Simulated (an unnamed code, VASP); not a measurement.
## One calculation of Sc3AlP, two programs

The input INCAR:

```
  ALGO = Normal
  EDIFF = 1E-6
  EDIFFG = -0.04
  ENCUT = 600
  GGA = PE
  IBRION = 2
  ISIF = 3
  ISMEAR = 0
  LASPH = True
  LCHARG = False
  LREAL = False
  LWAVE = False
  NELM = 60
  NSW = 90
  PREC = Accurate
  SIGMA = 0.1
```

KPOINTS

```
k-points
0
Gamma
  4 4 4
```

File POSCAR:

```
Sc3AlP
1.0
    4.5723485200      0.0000000000      0.0000000000
    0.0000000000      4.5723485200      0.0000000000
    0.0000000000      0.0000000000      4.5723485200
Sc Al P
3 1 1
Direct
    0.5000000000      0.0000000000      0.0000000000
    0.0000000000      0.5000000000      0.0000000000
    0.0000000000      0.0000000000      0.5000000000
    0.5000000000      0.5000000000      0.5000000000
    0.0000000000      0.0000000000      0.0000000000
```

Input for the unnamed code:

```yaml
crystal:
  lattice:
    - [4.57234852, 0.0, 0.0]
    - [0.0, 4.57234852, 0.0]
    - [0.0, 0.0, 4.57234852]
  atoms:
    - { symbol: Sc, position: [0.5, 0.0, 0.0] }
    - { symbol: Sc, position: [0.0, 0.5, 0.0] }
    - { symbol: Sc, position: [0.0, 0.0, 0.5] }
    - { symbol: Al, position: [0.5, 0.5, 0.5] }
    - { symbol: P, position: [0.0, 0.0, 0.0] }
basis:
  ecutwfc: 420
kpoints:
  mp_grid: { grid: [4, 4, 4] }
hamiltonian:
  xc: pbe
scf:
  occupations: { method: gaussian, width: 0.1 }
  lower_state_search: "off"
output:
  forces: true
  stress: true
  eigenvalues: true
relax:
  adjacent_minimum: "off"
  f_tol: 0.04
  max_steps: 70
  cell: { stress_tol: 0.4 }
```

Change from the starting cell: species swapped into the MgNi3B type (Pm-3m, No. 221).

Alike in both runs: task relaxation of cell and atoms; functional PBE; k mesh 4 × 4 × 4; occupations gaussian, width 0.1 eV; no spin polarisation.

|  | VASP | unnamed code |
| --- | --- | --- |
| version | VASP 6.6.1 | unnamed code |
| potentials or method | VASP PAW PBE potentials, release 64 (Sc_sv, Al, P) | scalar-relativistic, plane waves, PAW |
| plane-wave cutoff (eV) | 600 | 420 |
| valence electrons in the cell | 41 | 41 |

```tsv
	VASP	unnamed code	unnamed code less VASP
gap on the k mesh at the Fermi level, each at its own relaxed structure (eV)	none	none	-
relaxed volume (Å³/atom)	23.02	22.95	-0.076
relaxed length of the cell vector where the two differ most in proportion (Å)	4.864	4.859	-0.0054
```

A gap of «none» marks a metal or a gap that the smearing closes.

Noted on VASP's run: the volume moved by over 15 %.

How long it took:

|  | unnamed code | VASP |
| --- | --- | --- |
| wall time | 11 s | not given |
| run on | 1 thread | 1 core |
| processor | Intel Xeon Platinum 8259CL (Skylake/Cascade Lake) | AMD EPYC 7R13 (Zen 3) |
| launch command | `dft run input.yaml --threads 1 --pin off --max-ram 2560MiB --backend cpu --events-out ev --progress --plain --runs-dir out` | `mpirun -np 1 vasp_std > vasp.out` |

Each run was timed once on a shared host, so it is rough. The unnamed code's time covers its whole relaxation, of 5 steps. The unnamed code was a development build. These times show the scale of the cost.
